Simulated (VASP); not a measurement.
# La2Ta in VASP: further runs

La2Ta is run at these levels: PBE; tasks: single point, relaxation of cell and atoms.

All numbers are computed with VASP 6.6.1; they aren't measurements. Logs are shortened: lines on timing, memory, paths and dates and some standing lists are left out, and cuts for length are marked.

## Step 1: The cell of the first run

The structure is trigonal, space group R-3m (No. 166). Conventional cell: a = 5.081 Å, b = 5.081 Å, c = 12.791 Å, α = 90.00°, β = 90.00°, γ = 120.00°. La (site symmetry 3m) has 4 Ta at 3.12 to 3.21 Å and 6 La at 3.62 to 3.64 Å within 4.1 Å. Ta (site symmetry -3m) has 8 La at 3.12 to 3.21 Å within 4.1 Å.

The cell was generated, and may not be a known phase.

## Step 2: Single point, PBE

File INCAR:

```
  PREC = Accurate
  ENCUT = 520
  EDIFF = 1E-6
  ISMEAR = 0
  SIGMA = 0.2
  LREAL = False
  LASPH = True
  NELM = 60
  ALGO = Normal
  ISIF = 2
  LWAVE = False
  LCHARG = False
  GGA = PE
  NBANDS = 24
```

File KPOINTS:

```
regular mesh
0
Gamma
  5 5 5
```

File POSCAR:

```
La2Ta
1.0
    2.5402752833      1.4666286186      4.2637391787
   -2.5402752833      1.4666286186      4.2637391787
    0.0000000000     -2.9332572373      4.2637391787
La Ta
2 1
Direct
    0.2507399420      0.2507399420      0.2507399420
    0.7492600580      0.7492600580      0.7492600580
    0.0000000000      0.0000000000      0.0000000000
```

Potentials or basis: VASP PAW PBE potentials, release 64 (La, Ta_pv).

Launch:

```
$ cat potpaw_PBE.64/La/POTCAR potpaw_PBE.64/Ta_pv/POTCAR > POTCAR
$ mpirun -np 1 vasp_std > vasp.out
```

OUTCAR:

```text
PREC = Accurate
   ENCUT = 520
   EDIFF = 1E-6
   ISMEAR = 0
   LREAL = False
   LASPH = True
   NELM = 60
   ISIF = 2
   GGA = PE

 ion  position               nearest neighbor table
   1  0.251  0.251  0.251-   3 3.12   3 3.12   3 3.12   3 3.21   2 3.62   2 3.62   2 3.62   2 3.64
                             2 3.64   2 3.64
   2  0.749  0.749  0.749-   3 3.12   3 3.12   3 3.12   3 3.21   1 3.62   1 3.62   1 3.62   1 3.64
                             1 3.64   1 3.64
   3  0.000  0.000  0.000-   2 3.12   2 3.12   1 3.12   1 3.12   2 3.12   1 3.12   2 3.21   1 3.21

  LATTYP: Found a trigonal (rhomboedric) cell.
 ALAT       =     5.1752748530
 COS(alpha) =     0.5181357336

  Lattice vectors:

 A1 = (   2.5402752833,   1.4666286186,   4.2637391787)
 A2 = (  -2.5402752833,   1.4666286186,   4.2637391787)
 A3 = (   0.0000000000,  -2.9332572373,   4.2637391787)

Analysis of symmetry for initial positions (statically):
=====================================================================
 Subroutine PRICEL returns:
 Original cell was already a primitive cell.

 Routine SETGRP: Setting up the symmetry group for a
 trigonal (rhombohedral) supercell.

 Subroutine GETGRP returns: Found 12 space group operations
 (whereof 12 operations were pure point group operations)
 out of a pool of 12 trial point group operations.

The static configuration has the point symmetry D_3d.

Analysis of symmetry for dynamics (positions and initial velocities):
=====================================================================
 Subroutine PRICEL returns:
 Original cell was already a primitive cell.

 Routine SETGRP: Setting up the symmetry group for a
 trigonal (rhombohedral) supercell.

 Subroutine GETGRP returns: Found 12 space group operations
 (whereof 12 operations were pure point group operations)
 out of a pool of 12 trial point group operations.

The dynamic configuration has the point symmetry D_3d.

 Subroutine INISYM returns: Found 12 space group operations
 (whereof 12 operations are pure point group operations),
 and found     1 'primitive' translations

----------------------------------------------------------------------------------------

                                     Primitive cell

  volume of cell :      95.3110

  direct lattice vectors                    reciprocal lattice vectors
     2.540275283  1.466628619  4.263739179     0.196829062  0.113639312  0.078178641
    -2.540275283  1.466628619  4.263739179    -0.196829062  0.113639312  0.078178641
     0.000000000 -2.933257237  4.263739179     0.000000000 -0.227278623  0.078178641

  length of vectors
     5.175274853  5.175274853  5.175274853     0.240348648  0.240348648  0.240348648

  position of ions in fractional coordinates (direct lattice)
     0.250739942  0.250739942  0.250739942
     0.749260058  0.749260058  0.749260058
     0.000000000  0.000000000  0.000000000

  ion indices of the primitive-cell ions
   primitive index   ion index
                 1           1
                 2           2
                 3           3

----------------------------------------------------------------------------------------

 KPOINTS: regular mesh

Automatic generation of k-mesh.
 Grid dimensions read from file:
 generate k-points for:    5    5    5

 Generating k-lattice:

  Cartesian coordinates                     Fractional coordinates (reciprocal lattice)
     0.039365812  0.022727862  0.015635728     0.200000000  0.000000000  0.000000000
    -0.039365812  0.022727862  0.015635728     0.000000000  0.200000000  0.000000000
     0.000000000 -0.045455725  0.015635728     0.000000000  0.000000000  0.200000000

  Length of vectors
     0.048069730  0.048069730  0.048069730

  Shift w.r.t. Gamma in fractional coordinates (k-lattice)
     0.000000000  0.000000000  0.000000000

 Subroutine IBZKPT returns following result:
 ===========================================

 Found     19 irreducible k-points:

 Following reciprocal coordinates:
            Coordinates               Weight
  0.000000  0.000000  0.000000      1.000000
  0.200000 -0.000000 -0.000000      6.000000
  0.400000  0.000000 -0.000000      6.000000
  0.200000  0.200000 -0.000000      6.000000
  0.400000  0.200000 -0.000000     12.000000
 -0.400000  0.200000  0.000000     12.000000
[... 11 lines left out ...]
  0.400000  0.400000  0.400000      2.000000
 -0.400000  0.400000  0.400000      6.000000
   k-points           NKPTS =     19   k-points in BZ     NKDIM =     19   number of bands    NBANDS=     24
   number of dos      NEDOS =    301   number of ions     NIONS =      3
   total plane-waves  NPLWV =  64000
   dimension x,y,z NGX =    40 NGY =   40 NGZ =   40
   dimension x,y,z NGXF=    80 NGYF=   80 NGZF=   80
   ions per type =               2   1
   NGX,Y,Z   is equivalent  to a cutoff of  12.85, 12.85, 12.85 a.u.
   NGXF,Y,Z  is equivalent  to a cutoff of  25.70, 25.70, 25.70 a.u.
 SYSTEM =  unknown system
   PREC   = accura    normal or accurate (medium, high low for compatibility)
   ISTART =      0    job   : 0-new  1-cont  2-samecut
   ICHARG =      2    charge: 1-file 2-atom 10-const
   ISPIN  =      1    spin polarized calculation?
   LNONCOLLINEAR =      F non collinear calculations
   LSORBIT =      F    spin-orbit coupling
   LASPH  =      T    aspherical Exc in radial PAW
   ENCUT  =  520.0 eV  38.22 Ry    6.18 a.u.   9.62  9.62  9.62*2*pi/ulx,y,z
   NELM   =     60;   NELMIN=  2; NELMDL= -5     # of ELM steps
   EDIFF  = 0.1E-05   stopping-criterion for ELM
   LREAL  =      F    real-space projection
   EDIFFG = 0.1E-04   stopping-criterion for IOM
   NSW    =      0    number of steps for IOM
   IBRION =     -1    ionic relax: 0-MD 1-quasi-New 2-CG
   NFREE  =      0    steps in history (QN), initial steepest desc. (CG)
   ISIF   =      2    stress and relaxation
   ISYM   =      2    0-nonsym 1-usesym 2-fastsym
   POTIM  = 0.5000    time-step for ionic-motion
   TEBEG  =    0.0;   TEEND  =   0.0 temperature during run
   PSTRESS=    0.0 pullay stress
   NELECT =      33.0000    total number of electrons
   NUPDOWN=      -1.0000    fix difference up-down
   EMIN   =  10.00;   EMAX   =-10.00  energy-range for DOS
   EFERMI =   0.00;   METHOD = LEGACY
   ISMEAR =     0;   SIGMA  =   0.20  broadening in eV -4-tet -1-fermi 0-gaus
   EFERMI_NEDOS =   21; number of points for ismear=-14 and -15
   IALGO  =     38    algorithm
   IMIX   =      4    mixing-type and parameters
     AMIX     =   0.40;   BMIX     =  1.00
     AMIX_MAG =   1.60;   BMIX_MAG =  1.00
  volume/ion in A,a.u.               =      31.77       214.40
  Fermi-wavevector in a.u.,A,eV,Ry     =   1.149561  2.172355 17.979957  1.321490
  Thomas-Fermi vector in A             =   2.286230
   LORBIT       =      0    0 simple, 1 ext, 2 COOP (PROOUT), +10 PAW based schemes
   GGA     = PE    functional components
   LHFCALC =     F    Hartree Fock is set to
   AEXX    =    0.0000 exact exchange contribution
   IVDW    =     0    specifies the selected vdW correction
   LEPSILON=     F    determine dielectric tensor
   LRPA    =     F    only Hartree local field effects (RPA)
 non-spin polarized calculation
 Gauss-broadening in eV      SIGMA  =   0.20
  energy-cutoff  :      520.00
  volume of cell :       95.31
 maximum number of plane-waves:      2601
   NGX = 19   NGY = 19   NGZ = 19

 number of electron      32.9999998 magnetization

 Free energy of the ion-electron system (eV)
  ---------------------------------------------------
  ext. energy  EPLUGINS =         0.00000000
  ---------------------------------------------------
  free energy    TOTEN  =       -19.21129292 eV

  energy without entropy =      -19.09491096  energy(sigma->0) =      -19.15310194

 E-fermi :   6.5826     XC(G=0):  -9.9244

 val. band max:        6.5460982953   @ k =   0.4000   0.4000  -0.0000
 cond. band min:       6.5843214847   @ k =  -0.4000   0.4000   0.0000
 fundamental gap:      0.0382231895
 Fermi energy:         6.5825749400

 k-point     1 :       0.0000    0.0000    0.0000
  band No.  band energies     occupation
      1     -27.1713      2.00000
      2     -27.1680      2.00000
      3     -27.1680      2.00000
      4     -25.4859      2.00000
      5     -25.1894      2.00000
      6      -9.6187      2.00000
[... 16 lines left out ...]
     23       9.3199      0.00000
     24       9.3522      0.00000

 k-point     2 :       0.2000   -0.0000   -0.0000
  band No.  band energies     occupation
      1     -27.1808      2.00000
      2     -27.1712      2.00000
      3     -27.1683      2.00000
      4     -25.4426      2.00000
      5     -25.2168      2.00000
      6      -9.5464      2.00000
[... 16 lines left out ...]
     23       9.2036      0.00000
     24       9.3322      0.00000

 k-point     3 :       0.4000    0.0000   -0.0000
  band No.  band energies     occupation
      1     -27.1997      2.00000
      2     -27.1715      2.00000
      3     -27.1689      2.00000
      4     -25.3601      2.00000
      5     -25.2747      2.00000
      6      -9.3847      2.00000
[... 16 lines left out ...]
     23       8.9155      0.00000
     24       9.2309      0.00000

 k-point     4 :       0.2000    0.2000   -0.0000
  band No.  band energies     occupation
      1     -27.1844      2.00000
      2     -27.1709      2.00000
      3     -27.1687      2.00000
      4     -25.4311      2.00000
      5     -25.2235      2.00000
      6      -9.6389      2.00000
[... 16 lines left out ...]
     23       9.2337      0.00000
     24       9.3546      0.00000

 k-point     5 :       0.4000    0.2000   -0.0000
  band No.  band energies     occupation
      1     -27.1962      2.00000
      2     -27.1740      2.00000
      3     -27.1710      2.00000
      4     -25.3673      2.00000
      5     -25.2653      2.00000
      6      -9.5973      2.00000
[... 316 lines left out ...]
 k-point    17 :      -0.4000   -0.4000    0.2000
  band No.  band energies     occupation
      1     -27.2046      2.00000
      2     -27.1782      2.00000
      3     -27.1698      2.00000
      4     -25.3192      2.00000
      5     -25.2974      2.00000
      6      -9.8803      2.00000
[... 16 lines left out ...]
     23       9.2350      0.00000
     24       9.2449      0.00000

 k-point    18 :       0.4000    0.4000    0.4000
  band No.  band energies     occupation
      1     -27.1973      2.00000
      2     -27.1687      2.00000
      3     -27.1687      2.00000
      4     -25.3682      2.00000
      5     -25.2739      2.00000
      6      -9.3785      2.00000
[... 16 lines left out ...]
     23       8.8264      0.00000
     24       9.2480      0.00000

 k-point    19 :      -0.4000    0.4000    0.4000
  band No.  band energies     occupation
      1     -27.1948      2.00000
      2     -27.1798      2.00000
      3     -27.1691      2.00000
      4     -25.3315      2.00000
      5     -25.2982      2.00000
      6      -9.6888      2.00000
[... 16 lines left out ...]
     23       8.9818      0.00000
     24       9.1075      0.00000

------------------------ aborting loop because EDIFF is reached ----------------------------------------

  FORCE on cell =-STRESS in cart. coord.  units (eV):
  Direction    XX          YY          ZZ          XY          YZ          ZX
  --------------------------------------------------------------------------------------
  -------------------------------------------------------------------------------------
  Total        0.4719191      0.4719191     -0.0506884      0.0000000      0.0000000      0.0000000
  in kB        7.9329602      7.9329602     -0.8520719      0.0000000      0.0000000      0.0000000
  external PRESSURE =       5.0046162 kB  Pullay stress =       0.0000000 kB

 VOLUME and BASIS-vectors are now :
 -----------------------------------------------------------------------------
  energy-cutoff  :      520.00
  volume of cell :       95.31
      direct lattice vectors                 reciprocal lattice vectors
     2.540275283  1.466628619  4.263739179     0.196829062  0.113639312  0.078178641
    -2.540275283  1.466628619  4.263739179    -0.196829062  0.113639312  0.078178641
     0.000000000 -2.933257237  4.263739179     0.000000000 -0.227278623  0.078178641

 POSITION                                       TOTAL-FORCE (eV/Angst)
 -----------------------------------------------------------------------------------
      0.00000     -0.00000      3.20727         0.000000      0.000000     -0.046011
      0.00000     -0.00000      9.58395         0.000000     -0.000000      0.046011
      0.00000      0.00000      0.00000         0.000000     -0.000000      0.000000
 -----------------------------------------------------------------------------------
    total drift:                                0.000000     -0.000000      0.000000

  FREE ENERGIE OF THE ION-ELECTRON SYSTEM (eV)
  ---------------------------------------------------
  free  energy   TOTEN  =       -19.2112929232 eV

  energy  without entropy=      -19.0949109559  energy(sigma->0) =      -19.15310194
```

Run time: 43 s. Hardware: 1 thread of Intel Xeon Platinum 8488C (Sapphire Rapids), shared host; peak memory 0.27 GiB.

Results:

* Free energy: -19.2113 eV
* Pressure: 0.5 GPa
* Largest force: 0.046 eV/Å
* Band gap on the k mesh: zero (an odd number of electrons rules out a gap without spin polarisation)

Forces on the atoms (eV/Å):
```
La   0.000  0.000 -0.046
La   0.000  0.000  0.046
Ta   0.000  0.000  0.000
```

Stress tensor (GPa, compression positive):
```
 0.79  0.00  0.00
 0.00  0.79  0.00
 0.00  0.00 -0.09
```

Caveat: spin-orbit coupling is left out, which moves the levels of the heavy elements.

## Step 3: Relaxation of cell and atoms, PBE

This run uses another cell than the first one, of 31.08 Å³/atom.

File INCAR:

```
SYSTEM = La2Ta
  ALGO = Normal
  EDIFF = 1E-7
  EDIFFG = -0.08
  ENCUT = 500
  GGA = PE
  GGA_COMPAT = .FALSE.
  IBRION = 2
  ISIF = 3
  ISMEAR = 0
  LASPH = .TRUE.
  LCHARG = .FALSE.
  LMAXMIX = 6
  LREAL = .FALSE.
  LWAVE = .FALSE.
  NELM = 200
  NELMIN = 4
  NSW = 36
  PREC = Accurate
  SIGMA = 0.2
```

File KPOINTS:

```
k-points
0
G
  5 5 5
  0 0 0
```

File POSCAR:

```
La2Ta
1.0
    0.0000000000      3.5989014200      3.5989014200
    3.5989014200      0.0000000000      3.5989014200
    3.5989014200      3.5989014200      0.0000000000
La Ta
2 1
Direct
    0.2500000000      0.2500000000      0.2500000000
    0.7500000000      0.7500000000      0.7500000000
    0.5000000000      0.5000000000      0.5000000000
```

Potentials or basis: VASP PAW PBE potentials, release 64 (La, Ta_pv).

Launch:

```
$ cat potpaw_PBE.64/La/POTCAR potpaw_PBE.64/Ta_pv/POTCAR > POTCAR
$ mpirun -np 1 vasp_std > vasp.out
```

Run time: 71 s. Hardware: 1 thread of Intel Xeon 8481C, shared host; peak memory 0.26 GiB.

It converged, with:

* Free energy: -19.2163 eV
* Relaxed volume: 32.35 Å³/atom
* Relaxed cell: a = 5.158 Å, b = 5.158 Å, c = 5.158 Å, α = 60.00°, β = 60.00°, γ = 60.00°
* Space group after relaxing (to 0.1 Å): Fm-3m (No. 225)
* Energy gained by relaxing: 4.3 meV/atom
* Ionic steps: 2
* Pressure after relaxing: -0.3 GPa
* Band gap on the k mesh: zero (an odd number of electrons rules out a gap without spin polarisation)

The path:
| step | energy change (eV) | largest force (eV/Å) | pressure (GPa) | volume (Å³) |
| --- | --- | --- | --- | --- |
| 1 | 0.0000 | 0.0000 | 1.44 | 93.23 |
| 2 | -0.0128 | 0.0000 | -0.32 | 97.06 |

Final structure:
```
La Ta
1.0
     0.00000    3.64753    3.64753
     3.64753    0.00000    3.64753
     3.64753    3.64753    0.00000
La Ta
2 1
Direct
  0.25000 0.25000 0.25000
  0.75000 0.75000 0.75000
  0.50000 0.50000 0.50000
```

Levels at points of the mesh, in eV from the Fermi level:
| k point | band 14 | band 15 | band 16 | band 17 | band 18 | band 19 | band 20 |
| --- | --- | --- | --- | --- | --- | --- | --- |
| (0.00, 0.00, 0.00) | -1.59 | -0.44 | -0.44 | -0.44 | 0.97 | 0.97 | 0.97 |

Caveat: spin-orbit coupling is left out, which moves the levels of the heavy elements.

The gap in the log of VASP goes by the Fermi energy; the results here count the filled bands.